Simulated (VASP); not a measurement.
# TiCo3 (Pm-3m) in VASP: single point with r2SCAN

Aim: the single point of TiCo3 with r2SCAN.

Program: VASP 6.6.1. These are calculated values, not measurements. Logs are shortened: lines on timing, memory, paths and dates and some standing lists are left out, and cuts for length are marked.

## (1) The cell of the first run

The structure is cubic, space group Pm-3m (No. 221). The conventional cell has a = 3.690 Å, b = 3.690 Å, c = 3.690 Å, α = 90.00°, β = 90.00°, γ = 90.00°. Co (site symmetry 4/mmm) has 8 Co at 2.61 Å and 4 Ti at 2.61 Å within 3.4 Å. Ti (site symmetry m-3m) has 12 Co at 2.61 Å within 3.4 Å.

## (2) Single point, r2SCAN

Input file POSCAR:

```
TiCo3
1.0
    3.6898940000      0.0000000000      0.0000000000
    0.0000000000      3.6898940000      0.0000000000
    0.0000000000      0.0000000000      3.6898940000
Co Ti
3 1
Direct
    0.0000000000      0.5000000000      0.5000000000
    0.5000000000      0.0000000000      0.5000000000
    0.5000000000      0.5000000000      0.0000000000
    0.0000000000      0.0000000000      0.0000000000
```

Input file INCAR.step1:

```
SYSTEM = TiCo3
  ALGO = Normal
  EDIFF = 1E-5
  ENCUT = 660
  GGA = PE
  GGA_COMPAT = .FALSE.
  ISMEAR = 0
  LASPH = .TRUE.
  LCHARG = .FALSE.
  LREAL = .FALSE.
  LWAVE = .TRUE.
  NBANDS = 28
  NELM = 120
  PREC = Accurate
  SIGMA = 0.0201
```

Input file INCAR.step2:

```
SYSTEM = TiCo3
  ALGO = Normal
  EDIFF = 1E-6
  ENCUT = 660
  GGA_COMPAT = .FALSE.
  ISIF = 2
  ISMEAR = 0
  ISTART = 1
  LASPH = .TRUE.
  LCHARG = .FALSE.
  LMIXTAU = .TRUE.
  LREAL = .FALSE.
  LWAVE = .FALSE.
  METAGGA = R2SCAN
  NBANDS = 28
  NELM = 120
  PREC = Accurate
  SIGMA = 0.0201
```

Input file KPOINTS:

```
k-points
0
G
  9 9 9
  0 0 0
```

Potentials or basis: VASP PAW PBE potentials, release 64 (Co, Ti_sv).

Launch:

```
$ cat potpaw_PBE.64/Co/POTCAR potpaw_PBE.64/Ti_sv/POTCAR > POTCAR
$ cp INCAR.step1 INCAR
$ mpirun -np 1 vasp_std > vasp.out
$ cp INCAR.step2 INCAR
$ mpirun -np 1 vasp_std > vasp.out
```

OUTCAR:

```text
SYSTEM = TiCo3
   EDIFF = 1E-6
   ENCUT = 660
   ISIF = 2
   ISMEAR = 0
   ISTART = 1
   LASPH = .TRUE.
   LREAL = .FALSE.
   METAGGA = R2SCAN
   NELM = 120
   PREC = Accurate

 ion  position               nearest neighbor table
   1  0.000  0.500  0.500-   2 2.61   3 2.61   4 2.61   3 2.61   4 2.61   2 2.61   4 2.61   4 2.61
                             2 2.61   3 2.61   3 2.61   2 2.61
   2  0.500  0.000  0.500-   1 2.61   3 2.61   4 2.61   3 2.61   4 2.61   1 2.61   3 2.61   3 2.61
                             1 2.61   4 2.61   4 2.61   1 2.61
   3  0.500  0.500  0.000-   1 2.61   2 2.61   4 2.61   1 2.61   2 2.61   2 2.61   4 2.61   2 2.61
                             1 2.61   4 2.61   1 2.61   4 2.61
   4  0.000  0.000  0.000-   1 2.61   2 2.61   3 2.61   1 2.61   2 2.61   1 2.61   3 2.61   1 2.61
                             2 2.61   3 2.61   2 2.61   3 2.61

  LATTYP: Found a simple cubic cell.
 ALAT       =     3.6898940000

  Lattice vectors:

 A1 = (   3.6898940000,   0.0000000000,   0.0000000000)
 A2 = (   0.0000000000,   3.6898940000,   0.0000000000)
 A3 = (   0.0000000000,   0.0000000000,   3.6898940000)

Analysis of symmetry for initial positions (statically):
=====================================================================
 Subroutine PRICEL returns:
 Original cell was already a primitive cell.

 Routine SETGRP: Setting up the symmetry group for a
 simple cubic supercell.

 Subroutine GETGRP returns: Found 48 space group operations
 (whereof 48 operations were pure point group operations)
 out of a pool of 48 trial point group operations.

The static configuration has the point symmetry O_h .

Analysis of symmetry for dynamics (positions and initial velocities):
=====================================================================
 Subroutine PRICEL returns:
 Original cell was already a primitive cell.

 Routine SETGRP: Setting up the symmetry group for a
 simple cubic supercell.

 Subroutine GETGRP returns: Found 48 space group operations
 (whereof 48 operations were pure point group operations)
 out of a pool of 48 trial point group operations.

The dynamic configuration has the point symmetry O_h .

 Subroutine INISYM returns: Found 48 space group operations
 (whereof 48 operations are pure point group operations),
 and found     1 'primitive' translations

----------------------------------------------------------------------------------------

                                     Primitive cell

  volume of cell :      50.2391

  direct lattice vectors                    reciprocal lattice vectors
     3.689894000  0.000000000  0.000000000     0.271010495  0.000000000  0.000000000
     0.000000000  3.689894000  0.000000000     0.000000000  0.271010495  0.000000000
     0.000000000  0.000000000  3.689894000     0.000000000  0.000000000  0.271010495

  length of vectors
     3.689894000  3.689894000  3.689894000     0.271010495  0.271010495  0.271010495

  position of ions in fractional coordinates (direct lattice)
     0.000000000  0.500000000  0.500000000
     0.500000000  0.000000000  0.500000000
     0.500000000  0.500000000  0.000000000
     0.000000000  0.000000000  0.000000000

  ion indices of the primitive-cell ions
   primitive index   ion index
                 1           1
                 2           2
                 3           3
                 4           4

----------------------------------------------------------------------------------------

 KPOINTS: k-points

Automatic generation of k-mesh.
 Grid dimensions read from file:
 generate k-points for:    9    9    9

 Generating k-lattice:

  Cartesian coordinates                     Fractional coordinates (reciprocal lattice)
     0.030112277  0.000000000  0.000000000     0.111111111  0.000000000  0.000000000
     0.000000000  0.030112277  0.000000000     0.000000000  0.111111111  0.000000000
     0.000000000  0.000000000  0.030112277     0.000000000  0.000000000  0.111111111

  Length of vectors
     0.030112277  0.030112277  0.030112277

  Shift w.r.t. Gamma in fractional coordinates (k-lattice)
     0.000000000  0.000000000  0.000000000

 Subroutine IBZKPT returns following result:
 ===========================================

 Found     35 irreducible k-points:

 Following reciprocal coordinates:
            Coordinates               Weight
  0.000000  0.000000  0.000000      1.000000
  0.111111  0.000000  0.000000      6.000000
  0.222222  0.000000  0.000000      6.000000
  0.333333  0.000000  0.000000      6.000000
  0.444444  0.000000  0.000000      6.000000
  0.111111  0.111111  0.000000     12.000000
[... 16 lines left out ...]
  0.333333  0.333333  0.111111     24.000000
  0.444444  0.333333  0.111111     48.000000
 [... further k-points ...]
   k-points           NKPTS =     35   k-points in BZ     NKDIM =     35   number of bands    NBANDS=     28
   number of dos      NEDOS =    301   number of ions     NIONS =      4
   total plane-waves  NPLWV =  32768
   dimension x,y,z NGX =    32 NGY =   32 NGZ =   32
   dimension x,y,z NGXF=    64 NGYF=   64 NGZF=   64
   ions per type =               3   1
   NGX,Y,Z   is equivalent  to a cutoff of  14.42, 14.42, 14.42 a.u.
   NGXF,Y,Z  is equivalent  to a cutoff of  28.83, 28.83, 28.83 a.u.
 SYSTEM =  TiCo3
   PREC   = accura    normal or accurate (medium, high low for compatibility)
   ISTART =      1    job   : 0-new  1-cont  2-samecut
   ICHARG =      0    charge: 1-file 2-atom 10-const
   ISPIN  =      1    spin polarized calculation?
   LNONCOLLINEAR =      F non collinear calculations
   LSORBIT =      F    spin-orbit coupling
   LASPH  =      T    aspherical Exc in radial PAW
   ENCUT  =  660.0 eV  48.51 Ry    6.96 a.u.   7.73  7.73  7.73*2*pi/ulx,y,z
   NELM   =    120;   NELMIN=  2; NELMDL=  0     # of ELM steps
   EDIFF  = 0.1E-05   stopping-criterion for ELM
   LREAL  =      F    real-space projection
   EDIFFG = 0.1E-04   stopping-criterion for IOM
   NSW    =      0    number of steps for IOM
   IBRION =     -1    ionic relax: 0-MD 1-quasi-New 2-CG
   NFREE  =      0    steps in history (QN), initial steepest desc. (CG)
   ISIF   =      2    stress and relaxation
   ISYM   =      2    0-nonsym 1-usesym 2-fastsym
   POTIM  = 0.5000    time-step for ionic-motion
   TEBEG  =    0.0;   TEEND  =   0.0 temperature during run
   PSTRESS=    0.0 pullay stress
   NELECT =      39.0000    total number of electrons
   NUPDOWN=      -1.0000    fix difference up-down
   EMIN   =  10.00;   EMAX   =-10.00  energy-range for DOS
   EFERMI =   0.00;   METHOD = LEGACY
   ISMEAR =     0;   SIGMA  =   0.02  broadening in eV -4-tet -1-fermi 0-gaus
   EFERMI_NEDOS =   21; number of points for ismear=-14 and -15
   IALGO  =     38    algorithm
   IMIX   =      4    mixing-type and parameters
     AMIX     =   0.40;   BMIX     =  1.00
     AMIX_MAG =   1.60;   BMIX_MAG =  1.00
  volume/ion in A,a.u.               =      12.56        84.76
  Fermi-wavevector in a.u.,A,eV,Ry     =   1.504582  2.843247 30.800412  2.263766
  Thomas-Fermi vector in A             =   2.615543
   LORBIT       =      0    0 simple, 1 ext, 2 COOP (PROOUT), +10 PAW based schemes
   METAGGA = R2SCAN    functional components
   LHFCALC =     F    Hartree Fock is set to
   AEXX    =    0.0000 exact exchange contribution
   IVDW    =     0    specifies the selected vdW correction
   LEPSILON=     F    determine dielectric tensor
   LRPA    =     F    only Hartree local field effects (RPA)
 non-spin polarized calculation
 Gauss-broadening in eV      SIGMA  =   0.02
  energy-cutoff  :      660.00
  volume of cell :       50.24
 maximum number of plane-waves:      1959
 NGX is ok and might be reduce to    32

 number of electron      39.0000015 magnetization

 Free energy of the ion-electron system (eV)
  ---------------------------------------------------
  ext. energy  EPLUGINS =         0.00000000
  ---------------------------------------------------
  free energy    TOTEN  =       -52.46797811 eV

  energy without entropy =      -52.46670539  energy(sigma->0) =      -52.46734175

 E-fermi :   8.8208     XC(G=0): -13.8304

 val. band max:        8.8148466470   @ k =   0.4444   0.4444   0.4444
 cond. band min:       8.8211576807   @ k =   0.3333   0.3333   0.0000
 fundamental gap:      0.0063110337
 Fermi energy:         8.8208083121

 k-point     1 :       0.0000    0.0000    0.0000
  band No.  band energies     occupation
      1     -50.2235      2.00000
      2     -25.4072      2.00000
      3     -25.4072      2.00000
      4     -25.4072      2.00000
      5       0.9569      2.00000
      6       4.9643      2.00000
[... 20 lines left out ...]
     27      12.0280      0.00000
     28      12.0280      0.00000

 k-point     2 :       0.1111    0.0000    0.0000
  band No.  band energies     occupation
      1     -50.2232      2.00000
      2     -25.4123      2.00000
      3     -25.4073      2.00000
      4     -25.4073      2.00000
      5       1.1169      2.00000
      6       5.0099      2.00000
[... 20 lines left out ...]
     27      13.0013      0.00000
     28      13.0013      0.00000

 k-point     3 :       0.2222    0.0000    0.0000
  band No.  band energies     occupation
      1     -50.2224      2.00000
      2     -25.4253      2.00000
      3     -25.4076      2.00000
      4     -25.4076      2.00000
      5       1.5859      2.00000
      6       5.0582      2.00000
[... 20 lines left out ...]
     27      14.2104      0.00000
     28      14.2104      0.00000

 k-point     4 :       0.3333    0.0000    0.0000
  band No.  band energies     occupation
      1     -50.2214      2.00000
      2     -25.4401      2.00000
      3     -25.4079      2.00000
      4     -25.4079      2.00000
      5       2.3265      2.00000
      6       4.8686      2.00000
[... 20 lines left out ...]
     27      15.5704      0.00000
     28      15.5704      0.00000

 k-point     5 :       0.4444    0.0000    0.0000
  band No.  band energies     occupation
      1     -50.2208      2.00000
      2     -25.4497      2.00000
      3     -25.4081      2.00000
      4     -25.4081      2.00000
      5       3.2517      2.00000
      6       4.2300      2.00000
[... 20 lines left out ...]
     27      17.0279      0.00000
     28      17.0279      0.00000

 k-point     6 :       0.1111    0.1111    0.0000
  band No.  band energies     occupation
      1     -50.2229      2.00000
      2     -25.4131      2.00000
      3     -25.4115      2.00000
      4     -25.4074      2.00000
      5       1.2749      2.00000
      6       5.0890      2.00000
[... 463 lines left out ...]
      5       3.0018      2.00000
      6       5.3532      2.00000
[... 20 lines left out ...]
     27      13.7878      0.00000
     28      15.4452      0.00000

 k-point    22 :       0.4444    0.2222    0.1111
  band No.  band energies     occupation
      1     -50.2198      2.00000
      2     -25.4460      2.00000
      3     -25.4227      2.00000
      4     -25.4120      2.00000
      5       3.8415      2.00000
      6       4.7668      2.00000
[... 20 lines left out ...]
     27      14.5739      0.00000
     28      15.4140      0.00000

 k-point    23 :       0.3333    0.3333    0.1111
  band No.  band energies     occupation
      1     -50.2196      2.00000
      2     -25.4371      2.00000
      3     -25.4341      2.00000
      4     -25.4120      2.00000
      5       3.6167      2.00000
      6       5.6567      2.00000
[... 20 lines left out ...]
     27      13.1810      0.00000
     28      15.0944      0.00000

 k-point    24 :       0.4444    0.3333    0.1111
  band No.  band energies     occupation
      1     -50.2192      2.00000
      2     -25.4437      2.00000
      3     -25.4344      2.00000
      4     -25.4120      2.00000
      5       4.3547      2.00000
      6       5.1870      2.00000
[... 20 lines left out ...]
     27      13.4971      0.00000
     28      14.1966      0.00000

 [... further k-points ...]

------------------------ aborting loop because EDIFF is reached ----------------------------------------

  FORCE on cell =-STRESS in cart. coord.  units (eV):
  Direction    XX          YY          ZZ          XY          YZ          ZX
  --------------------------------------------------------------------------------------
  -------------------------------------------------------------------------------------
  Total       -6.9362548     -6.9362548     -6.9362548      0.0000000     -0.0000000      0.0000000
  in kB     -221.2044968   -221.2044968   -221.2044968      0.0000000     -0.0000000      0.0000000
  external PRESSURE =    -221.2044968 kB  Pullay stress =       0.0000000 kB

 VOLUME and BASIS-vectors are now :
 -----------------------------------------------------------------------------
  energy-cutoff  :      660.00
  volume of cell :       50.24
      direct lattice vectors                 reciprocal lattice vectors
     3.689894000  0.000000000  0.000000000     0.271010495  0.000000000  0.000000000
     0.000000000  3.689894000  0.000000000     0.000000000  0.271010495  0.000000000
     0.000000000  0.000000000  3.689894000     0.000000000  0.000000000  0.271010495

 POSITION                                       TOTAL-FORCE (eV/Angst)
 -----------------------------------------------------------------------------------
      0.00000      1.84495      1.84495         0.000000      0.000000      0.000000
      1.84495      0.00000      1.84495         0.000000      0.000000      0.000000
      1.84495      1.84495      0.00000         0.000000      0.000000      0.000000
      0.00000      0.00000      0.00000         0.000000      0.000000      0.000000
 -----------------------------------------------------------------------------------
    total drift:                                0.000000     -0.000000     -0.000000

  FREE ENERGIE OF THE ION-ELECTRON SYSTEM (eV)
  ---------------------------------------------------
  free  energy   TOTEN  =       -52.4679781134 eV

  energy  without entropy=      -52.4667053887  energy(sigma->0) =      -52.46734175
```

Run time: 5 min. Hardware: 1 thread of Intel Xeon (Emerald Rapids), shared host; peak memory 0.22 GiB.

What came out:

* Free energy: -52.4680 eV
* Pressure: -22.1 GPa
* Band gap on the k mesh: zero (an odd number of electrons rules out a gap without spin polarisation)

Levels at points of the mesh, in eV from the Fermi level:
| k point | band 18 | band 19 | band 20 | band 21 | band 22 | band 23 |
| --- | --- | --- | --- | --- | --- | --- |
| (0.00, 0.00, 0.00) | 0.77 | 0.77 | 0.77 | 2.41 | 2.41 | 3.18 |

Caveat: the cell stands under tension; the PAW data sets were made with another functional, which shifts forces and pressure a little; the run has no spin polarisation.
